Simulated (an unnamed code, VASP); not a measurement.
**AlBP2 in VASP and in the unnamed code**

```xyz
4
Lattice="3.4568 0.0000 0.0000 0.0000 3.4568 0.0000 0.0000 0.0000 5.1609" Properties=species:S:1:pos:R:3 pbc="T T T"
B     0.0000    0.0000    0.0000
P     0.0000    1.7284    1.0793
P     1.7284    0.0000    4.0816
Al    1.7284    1.7284    2.5805
```

Alike in both runs: task single point; functional r2SCAN; k mesh 6 × 6 × 4; no spin polarisation.

|  | VASP | unnamed code |
| --- | --- | --- |
| version | VASP 6.6.1 | unnamed code |
| potentials or method | VASP PAW PBE potentials, release 64 (B, P, Al) | plane waves, PAW |
| plane-wave cutoff (eV) | 520 | 500 |
| occupations | gaussian, width 0.01 eV | fixed |
| valence electrons in the cell | 16 | 16 |

|  | VASP | unnamed code | unnamed code less VASP |
| --- | --- | --- | --- |
| gap on the k mesh at the Fermi level (eV) | 0.98 | 0.98 | -0.008 |
| pressure (GPa) | 3.5 | 3.9 | +0.41 |
| rms of the force components (eV/Å) | 0.023 | 0.033 | +0.0096 |

VASP's potentials were made for PBE, not for r2SCAN.

Cost of the runs:

|  | VASP | unnamed code |
| --- | --- | --- |
| wall time | not given | 4.1 s |
| run on | 1 core | 2 threads |
| processor | AMD EPYC 7R13 | Arm Neoverse V1 |
| launch command | `mpirun -np 1 vasp_std > vasp.out` | `dft run input.yaml --threads 2 --pin off --max-ram 2764MiB --backend cpu --events-out ev --progress --plain --runs-dir out` |

Each time is that of a single run on a host shared with other jobs, which can slow it. A time includes anything else that the run computed. The unnamed code was a development build. These times show the scale of the cost.
